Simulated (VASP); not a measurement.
Here is a VASP 6.6.1 calculation.

File INCAR:

```
SYSTEM = GaS5
  PREC = Accurate
  ENCUT = 500
  EDIFF = 1E-6
  ISMEAR = 0
  SIGMA = 0.2
  LREAL = .False.
  LASPH = .True.
  NELM = 120
  ALGO = Normal
  ISIF = 2
  LWAVE = .False.
  LCHARG = .False.
  GGA = PE
  NBANDS = 30
  GGA_COMPAT = .False.
```

File KPOINTS:

```
Automatic mesh
0
Gamma
  4 4 4
  0 0 0
```

Contents of POSCAR:

```
GaS5
1.0
    0.0000000000      3.8705141570      3.8705141570
    3.8705141570      0.0000000000      3.8705141570
    3.8705141570      3.8705141570      0.0000000000
Ga S
1 5
Direct
    0.0000000000      0.0000000000      0.0000000000
    0.3919889998      0.3919889998      0.8240330007
    0.3919889998      0.8240330007      0.3919889998
    0.8240330007      0.3919889998      0.3919889998
    0.3919889998      0.3919889998      0.3919889998
    0.7500000000      0.7500000000      0.7500000000
```

Potentials or basis: VASP PAW PBE potentials, release 64 (Ga_d, S).

Launch:

```console
$ cat potpaw_PBE.64/Ga_d/POTCAR potpaw_PBE.64/S/POTCAR > POTCAR
$ mpirun -np 1 vasp_std > vasp.out
```

Q: Predict the largest force.

A: 0.072 eV/Å.

Q: Predict the pressure.

A: -0.2 GPa.

Forces in eV/Å, atoms in the order of the input:
```
Ga   0.000  0.000  0.000
S   -0.042 -0.042  0.042
S   -0.042  0.042 -0.042
S    0.042 -0.042 -0.042
S    0.042  0.042  0.042
S    0.000  0.000  0.000
```

Caveat: an odd number of electrons without spin polarisation forces a metal; a magnetic or distorted state may lie lower.

Time and hardware: the PBE single point behind this (6 atoms in its input) took 21 s on one MPI rank of Intel Xeon 8481C. The host was shared with other jobs, which can slow a run.
